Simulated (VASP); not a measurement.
A run of VASP 6.6.1 is set up as follows.

The input INCAR:

```
  PREC = Accurate
  ENCUT = 520
  EDIFF = 1E-6
  ISMEAR = 0
  SIGMA = 0.05
  LREAL = Auto
  LASPH = T
  NELM = 200
  ALGO = Normal
  ISIF = 2
  LWAVE = F
  LCHARG = F
  ISPIN = 2
  MAGMOM = 0 0 0 0 0 0 0 0 0 0 0 0 0 0 0 0 0 0 0 0 0 0 0 0 0 0 0 0 0 0 0 0 0 0 0 0 0 0 0 0 0 0 0 0 0 0 0.37
  LORBIT = 11
  GGA = PE
  NBANDS = 158
  GGA_COMPAT = F
```

KPOINTS

```
regular mesh
0
Gamma
  1 1 2
```

File POSCAR:

```
Si16NO30
1.0
    0.1074490000      6.1453500000      6.1453170000
    0.1074490000     -6.1453500000      6.1453170000
    7.0500000000      0.0000000000      0.0000000000
Si O N
16 30 1
Direct
    0.1800562109      0.9069449967      0.6510962847
    0.3607435125      0.0722712530      0.1029249640
    0.3165407609      0.6086142799      0.8568306406
    0.1423472681      0.4203179288      0.3976422961
    0.3706325277      0.1811165522      0.5168612926
    0.5674025815      0.3995097845      0.7347471253
    0.1378918149      0.3145112100      0.9844019500
    0.9482622254      0.0982102349      0.7348344086
    0.6731933406      0.3992828229      0.1445227672
    0.8590964409      0.5841158458      0.6064740827
    0.8164097579      0.1051553949      0.3444218079
    0.6520235395      0.9151665664      0.8990829773
    0.8684827565      0.6774298466      0.0212025868
    0.0656204004      0.8936381700      0.2452213654
    0.6320401523      0.8194620241      0.4903539777
    0.4274800779      0.6147455713      0.2674336023
    0.7357166229      0.2429920426      0.2336796784
    0.5125023847      0.0044631355      0.0011936981
    0.0168201072      0.7374806066      0.1342159068
    0.4780613065      0.7674000749      0.3801413362
    0.5745169726      0.3574507355      0.9589760286
    0.4094638895      0.1610287312      0.2936824310
    0.9050558970      0.1710885883      0.5285268583
    0.0909566497      0.3300959990      0.2076379169
    0.3299130589      0.0165491333      0.6169926218
    0.2327700412      0.9413243139      0.1524784022
    0.1812741310      0.4842288854      0.9032664349
    0.2626927719      0.5570598950      0.3466936731
    0.2835723680      0.1983394683      0.9595410007
    0.2227358967      0.2949936200      0.5399987917
    0.4372151322      0.5332311443      0.7042090097
    0.2383363088      0.7638131328      0.7772404319
    0.0006088768      0.5000520330      0.5041473030
    0.5214023085      0.2468651381      0.6197139619
    0.9967758482      0.2431484714      0.8658782088
    0.9115797594      0.6747644438      0.7956782839
    0.4117593954      0.6549281327      0.0436644669
    0.5895776216      0.8247684569      0.7156053799
    0.8209901648      0.5068275865      0.0941277036
    0.7365960610      0.4514808112      0.6670485572
    0.6817785053      0.9871552536      0.4118481896
    0.7912948843      0.0279224157      0.8281839603
    0.7735460651      0.6998448113      0.4582708686
    0.5573613616      0.4816283277      0.2956243400
    0.7210986291      0.7916518116      0.0515999259
    0.9387480677      0.0271846905      0.1975480129
    0.0645421778      0.8610496184      0.4801329202
```

Potentials or basis: VASP PAW PBE potentials, release 64 (Si, O, N).

Run with:

```sh
$ cat potpaw_PBE.64/Si/POTCAR potpaw_PBE.64/O/POTCAR potpaw_PBE.64/N/POTCAR > POTCAR
$ mpirun -np 1 vasp_std > vasp.out
```

(1) What does it give for the largest force?

(2) Predict the pressure.

(3) Predict the net moment.

(4) What does it give for the band gap on the k mesh?

## Answers

(1) 0.342 eV/Å.

(2) 6.0 GPa.

(3) 1.00 μB per cell.

(4) 0.93 eV.

Caveat: the k points lie up to 0.72 Å⁻¹ apart.

Run time: the PBE single point behind this (47 atoms in its input) took 16 min of wall time on one MPI rank of Intel Xeon 8259CL. The host was shared with other jobs.
